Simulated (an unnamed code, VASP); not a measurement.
One calculation of Yb, two programs

```
CELL_PARAMETERS angstrom
0.00000 2.54520 2.97025
2.54520 0.00000 2.97025
2.54520 2.54520 0.00000
ATOMIC_POSITIONS crystal
Yb 0.00000 0.00000 0.00000
```

Alike in both runs: task single point; functional PBE; k mesh 16 × 16 × 16; occupations gaussian, width 0.15 eV; no spin polarisation.

```csv
,VASP,unnamed code
version,VASP 6.6.1,unnamed code
potentials or method,"VASP PAW PBE potentials, release 64 (Yb)","scalar-relativistic, plane waves, PAW"
plane-wave cutoff (eV),520,420
valence electrons in the cell,24,24
```

|  | VASP | unnamed code | unnamed code less VASP |
| --- | --- | --- | --- |
| gap on the k mesh at the Fermi level (eV) | none | none | - |
| pressure (GPa) | -1.2 | -1.3 | -0.09 |
| traceless stress, the component that is largest in VASP (GPa) | -1.79 | -1.76 | +0.022 |

A gap of «none» marks a metal or a gap that the smearing closes. With one functional, cell and mesh, what is left measures potentials, basis and numerics.

Spin-orbit coupling is off throughout.

Cost of the runs:

- unnamed code: 8 s of wall time on 2 threads of an Arm Neoverse V1, started by `dft run input.yaml --threads 2 --pin off --max-ram 5120MiB --backend cpu --events-out ev --progress --plain --runs-dir out`.

Each time is that of a single run on a shared host, so it is rough. A time includes anything else that the run computed. The unnamed code was a development build. These times show the scale of the cost.
